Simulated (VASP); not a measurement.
# TiC in VASP: single point with PBEsol

Aim: the single point of TiC with PBEsol.

Everything below comes from runs of VASP 6.6.1. Logs are shortened: lines on timing, memory, paths and dates and some standing lists are left out, and cuts for length are marked.

## (1) The cell of the first run

The cell holds a wire or tube with vacuum around it, 2 atoms: a = 9.900 Å, b = 9.300 Å, c = 3.049 Å, α = 90.00°, β = 90.00°, γ = 90.00°.

## (2) Single point, PBEsol, collinear spin

INCAR reads:

```
SYSTEM = TiC
PREC = Accurate ; ENCUT = 1000
EDIFF = 1E-6 ; ISMEAR = 0
SIGMA = 0.05 ; LREAL = .FALSE.
LASPH = .TRUE. ; NELM = 200
ALGO = Normal ; ISIF = 2
LWAVE = .FALSE. ; LCHARG = .TRUE.
ISPIN = 2 ; MAGMOM = 1.5 0.5
LORBIT = 11 ; LMAXMIX = 4
GGA = PS ; LELF = .TRUE.
LVHAR = .TRUE. ; NBANDS = 19
GGA_COMPAT = .FALSE.
```

KPOINTS reads:

```
regular mesh
0
G
  1 1 19
  0 0 0
```

POSCAR reads:

```
TiC
1.0
    9.9000000000      0.0000000000      0.0000000000
    0.0000000000      9.3000000000      0.0000000000
    0.0000000000      0.0000000000      3.0486736475
Ti C
1 1
Direct
    0.4476979916      0.5000000000      0.0000000000
    0.5523020084      0.5000000000      0.5000000000
```

Potentials or basis: VASP PAW PBE potentials, release 64 (Ti_sv, C_h).

Launch:

```
cat potpaw_PBE.64/Ti_sv/POTCAR potpaw_PBE.64/C_h/POTCAR > POTCAR
mpirun -np 1 vasp_std > vasp.out
```

OUTCAR:

```text
SYSTEM = TiC
   PREC = Accurate
   ENCUT = 1000
   EDIFF = 1E-6
   ISMEAR = 0
   LREAL = .FALSE.
   LASPH = .TRUE.
   NELM = 200
   ISIF = 2
   ISPIN = 2
   LORBIT = 11
   GGA = PS

 ion  position               nearest neighbor table
   1  0.448  0.500  0.000-   2 1.84   2 1.84
   2  0.552  0.500  0.500-   1 1.84   1 1.84

  LATTYP: Found a simple orthorhombic cell.
 ALAT       =     3.0486736475
 B/A-ratio  =     3.0505069008
 C/A-ratio  =     3.2473137976

  Lattice vectors:

 A1 = (   0.0000000000,   0.0000000000,  -3.0486736475)
 A2 = (   0.0000000000,   9.3000000000,   0.0000000000)
 A3 = (   9.9000000000,   0.0000000000,   0.0000000000)

Analysis of symmetry for initial positions (statically):
=====================================================================
 Subroutine PRICEL returns:
 Original cell was already a primitive cell.

 Routine SETGRP: Setting up the symmetry group for a
 simple orthorhombic supercell.

 Subroutine GETGRP returns: Found  4 space group operations
 (whereof  4 operations were pure point group operations)
 out of a pool of  8 trial point group operations.

The static configuration has the point symmetry C_2v.

Analysis of symmetry for dynamics (positions and initial velocities):
=====================================================================
 Subroutine PRICEL returns:
 Original cell was already a primitive cell.

 Routine SETGRP: Setting up the symmetry group for a
 simple orthorhombic supercell.

 Subroutine GETGRP returns: Found  4 space group operations
 (whereof  4 operations were pure point group operations)
 out of a pool of  8 trial point group operations.

The dynamic configuration has the point symmetry C_2v.

Analysis of structural, dynamic, and magnetic symmetry:
=====================================================================
 Subroutine PRICEL returns:
 Original cell was already a primitive cell.

 Routine SETGRP: Setting up the symmetry group for a
 simple orthorhombic supercell.

 Subroutine GETGRP returns: Found  4 space group operations
 (whereof  4 operations were pure point group operations)
 out of a pool of  8 trial point group operations.

The overall configuration has the point symmetry C_2v.

 Subroutine INISYM returns: Found  4 space group operations
 (whereof  4 operations are pure point group operations),
 and found     1 'primitive' translations

----------------------------------------------------------------------------------------

                                     Primitive cell

  volume of cell :     280.6914

  direct lattice vectors                    reciprocal lattice vectors
     9.900000000  0.000000000  0.000000000     0.101010101  0.000000000  0.000000000
     0.000000000  9.300000000  0.000000000     0.000000000  0.107526882  0.000000000
     0.000000000  0.000000000  3.048673647     0.000000000  0.000000000  0.328011495

  length of vectors
     9.900000000  9.300000000  3.048673647     0.101010101  0.107526882  0.328011495

  position of ions in fractional coordinates (direct lattice)
     0.447697992  0.500000000  0.000000000
     0.552302008  0.500000000  0.500000000

  ion indices of the primitive-cell ions
   primitive index   ion index
                 1           1
                 2           2

----------------------------------------------------------------------------------------

 KPOINTS: regular mesh

Automatic generation of k-mesh.
 Grid dimensions read from file:
 generate k-points for:    1    1   19

 Generating k-lattice:

  Cartesian coordinates                     Fractional coordinates (reciprocal lattice)
     0.101010101  0.000000000  0.000000000     1.000000000  0.000000000  0.000000000
     0.000000000  0.107526882  0.000000000     0.000000000  1.000000000  0.000000000
     0.000000000  0.000000000  0.017263763     0.000000000  0.000000000  0.052631579

  Length of vectors
     0.101010101  0.107526882  0.017263763

  Shift w.r.t. Gamma in fractional coordinates (k-lattice)
     0.000000000  0.000000000  0.000000000

 Subroutine IBZKPT returns following result:
 ===========================================

 Found     10 irreducible k-points:

 Following reciprocal coordinates:
            Coordinates               Weight
  0.000000  0.000000  0.000000      1.000000
  0.000000  0.000000  0.052632      2.000000
  0.000000  0.000000  0.105263      2.000000
  0.000000  0.000000  0.157895      2.000000
  0.000000  0.000000  0.210526      2.000000
  0.000000  0.000000  0.263158      2.000000
  0.000000  0.000000  0.315789      2.000000
  0.000000  0.000000  0.368421      2.000000
  0.000000  0.000000  0.421053      2.000000
  0.000000  0.000000  0.473684      2.000000
   k-points           NKPTS =     10   k-points in BZ     NKDIM =     10   number of bands    NBANDS=     19
   number of dos      NEDOS =    301   number of ions     NIONS =      2
   total plane-waves  NPLWV = 331776
   dimension x,y,z NGX =   108 NGY =   96 NGZ =   32
   dimension x,y,z NGXF=   216 NGYF=  192 NGZF=   64
   ions per type =               1   1
   NGX,Y,Z   is equivalent  to a cutoff of  18.14, 17.16, 17.45 a.u.
   NGXF,Y,Z  is equivalent  to a cutoff of  36.27, 34.32, 34.90 a.u.
 SYSTEM =  TiC
   PREC   = accura    normal or accurate (medium, high low for compatibility)
   ISTART =      0    job   : 0-new  1-cont  2-samecut
   ICHARG =      2    charge: 1-file 2-atom 10-const
   ISPIN  =      2    spin polarized calculation?
   LNONCOLLINEAR =      F non collinear calculations
   LSORBIT =      F    spin-orbit coupling
   LASPH  =      T    aspherical Exc in radial PAW
   ENCUT  = 1000.0 eV  73.50 Ry    8.57 a.u.  25.53 23.98  7.86*2*pi/ulx,y,z
   NELM   =    200;   NELMIN=  2; NELMDL= -5     # of ELM steps
   EDIFF  = 0.1E-05   stopping-criterion for ELM
   LREAL  =      F    real-space projection
   EDIFFG = 0.1E-04   stopping-criterion for IOM
   NSW    =      0    number of steps for IOM
   IBRION =     -1    ionic relax: 0-MD 1-quasi-New 2-CG
   NFREE  =      0    steps in history (QN), initial steepest desc. (CG)
   ISIF   =      2    stress and relaxation
   ISYM   =      2    0-nonsym 1-usesym 2-fastsym
   POTIM  = 0.5000    time-step for ionic-motion
   TEBEG  =    0.0;   TEEND  =   0.0 temperature during run
   PSTRESS=    0.0 pullay stress
   NELECT =      16.0000    total number of electrons
   NUPDOWN=      -1.0000    fix difference up-down
   EMIN   =  10.00;   EMAX   =-10.00  energy-range for DOS
   EFERMI =   0.00;   METHOD = LEGACY
   ISMEAR =     0;   SIGMA  =   0.05  broadening in eV -4-tet -1-fermi 0-gaus
   EFERMI_NEDOS =   21; number of points for ismear=-14 and -15
   IALGO  =     38    algorithm
   IMIX   =      4    mixing-type and parameters
     AMIX     =   0.40;   BMIX     =  1.00
     AMIX_MAG =   1.60;   BMIX_MAG =  1.00
  volume/ion in A,a.u.               =     140.35       947.10
  Fermi-wavevector in a.u.,A,eV,Ry     =   0.630045  1.190613  5.400930  0.396957
  Thomas-Fermi vector in A             =   1.692543
   LORBIT       =     11    0 simple, 1 ext, 2 COOP (PROOUT), +10 PAW based schemes
   GGA     = PS    functional components
   LHFCALC =     F    Hartree Fock is set to
   AEXX    =    0.0000 exact exchange contribution
   IVDW    =     0    specifies the selected vdW correction
   LEPSILON=     F    determine dielectric tensor
   LRPA    =     F    only Hartree local field effects (RPA)
 spin polarized calculation
 Gauss-broadening in eV      SIGMA  =   0.05
  energy-cutoff  :     1000.00
  volume of cell :      280.69
 maximum number of plane-waves:     20206
 NGX is ok and might be reduce to   108

 number of electron      16.0000000 magnetization       0.4206329

 Free energy of the ion-electron system (eV)
  ---------------------------------------------------
  ext. energy  EPLUGINS =         0.00000000
  ---------------------------------------------------
  free energy    TOTEN  =       -13.10496065 eV

  energy without entropy =      -13.10336083  energy(sigma->0) =      -13.10416074

 E-fermi :  -2.9319     XC(G=0):  -2.3483

 val. band max:       -3.0490057319   @ k =   0.0000   0.0000   0.1579
 cond. band min:      -2.9310465313   @ k =   0.0000   0.0000   0.4211
 fundamental gap:      0.1179592006
 Fermi energy:        -2.9319471214

 spin component 1

 k-point     1 :       0.0000    0.0000    0.0000
  band No.  band energies     occupation
      1     -59.7551      1.00000
      2     -36.4620      1.00000
      3     -36.2002      1.00000
      4     -35.7834      1.00000
      5     -11.9126      1.00000
      6      -5.5798      1.00000
[... 11 lines left out ...]
     18       2.7967      0.00000
     19       3.0990      0.00000
[... 177 lines left out ...]
 k-point    10 :       0.0000    0.0000    0.4737
  band No.  band energies     occupation
      1     -59.7270      1.00000
      2     -36.4340      1.00000
      3     -36.1705      1.00000
      4     -36.1093      1.00000
      5     -10.8353      1.00000
      6      -5.0445      1.00000
[... 11 lines left out ...]
     18       4.3357      0.00000
     19       4.7329      0.00000
 Fermi energy:        -2.9319471214

 spin component 2

 k-point     1 :       0.0000    0.0000    0.0000
  band No.  band energies     occupation
      1     -59.6502      1.00000
      2     -36.3418      1.00000
      3     -36.1199      1.00000
      4     -35.6504      1.00000
      5     -11.8936      1.00000
      6      -5.5073      1.00000
[... 11 lines left out ...]
     18       3.0004      0.00000
     19       3.3492      0.00000
[... 177 lines left out ...]
 k-point    10 :       0.0000    0.0000    0.4737
  band No.  band energies     occupation
      1     -59.6222      1.00000
      2     -36.3140      1.00000
      3     -36.0904      1.00000
      4     -35.9778      1.00000
      5     -10.8345      1.00000
      6      -4.9669      1.00000
[... 11 lines left out ...]
     18       4.7921      0.00000
     19       5.0320      0.00000

------------------------ aborting loop because EDIFF is reached ----------------------------------------

  FORCE on cell =-STRESS in cart. coord.  units (eV):
  Direction    XX          YY          ZZ          XY          YZ          ZX
  --------------------------------------------------------------------------------------
  -------------------------------------------------------------------------------------
  Total       -0.0732436     -0.0019543      0.0068729      0.0000000      0.0000000      0.0000000
  in kB       -0.4180721     -0.0111550      0.0392305      0.0000000      0.0000000      0.0000000
  external PRESSURE =      -0.1299989 kB  Pullay stress =       0.0000000 kB

 VOLUME and BASIS-vectors are now :
 -----------------------------------------------------------------------------
  energy-cutoff  :     1000.00
  volume of cell :      280.69
      direct lattice vectors                 reciprocal lattice vectors
     9.900000000  0.000000000  0.000000000     0.101010101  0.000000000  0.000000000
     0.000000000  9.300000000  0.000000000     0.000000000  0.107526882  0.000000000
     0.000000000  0.000000000  3.048673647     0.000000000  0.000000000  0.328011495

 POSITION                                       TOTAL-FORCE (eV/Angst)
 -----------------------------------------------------------------------------------
      4.43221      4.65000      0.00000        -0.023055      0.000000      0.000000
      5.46779      4.65000      1.52434         0.023055      0.000000      0.000000
 -----------------------------------------------------------------------------------
    total drift:                                0.000116     -0.000000      0.000000

  FREE ENERGIE OF THE ION-ELECTRON SYSTEM (eV)
  ---------------------------------------------------
  free  energy   TOTEN  =       -13.1049606535 eV

  energy  without entropy=      -13.1033608283  energy(sigma->0) =      -13.10416074

 total charge

# of ion       s       p       d       tot
------------------------------------------
    1        2.240   6.123   2.175  10.539
    2        0.537   0.828   0.000   1.366
--------------------------------------------------
tot          2.778   6.952   2.175  11.905

 magnetization (x)

# of ion       s       p       d       tot
------------------------------------------
    1        0.021   0.014   0.090   0.126
    2        0.002  -0.007   0.000  -0.006
--------------------------------------------------
tot          0.023   0.007   0.090   0.120
```

It took 7.4 min on 1 thread of Intel Xeon Platinum 8375C at 2.90GHz (Ice Lake), shared host; peak memory 1.1 GiB.

What came out:

```
Free energy                                           : -13.1050 eV
Largest force                                         : 0.023 eV/Å
Net moment                                            : 0.42 μB per cell
Site moments                                          : Ti +0.13; C -0.01 μB
Valence electrons inside the program's atomic spheres : Ti 10.54; C 1.37
```

Forces on the atoms (eV/Å):
```
Ti  -0.023  0.000  0.000
C    0.023  0.000  0.000
```

Caveat: a moment this small can come from the mesh or the smearing; the PAW data sets were made with another functional, which shifts forces and pressure a little.
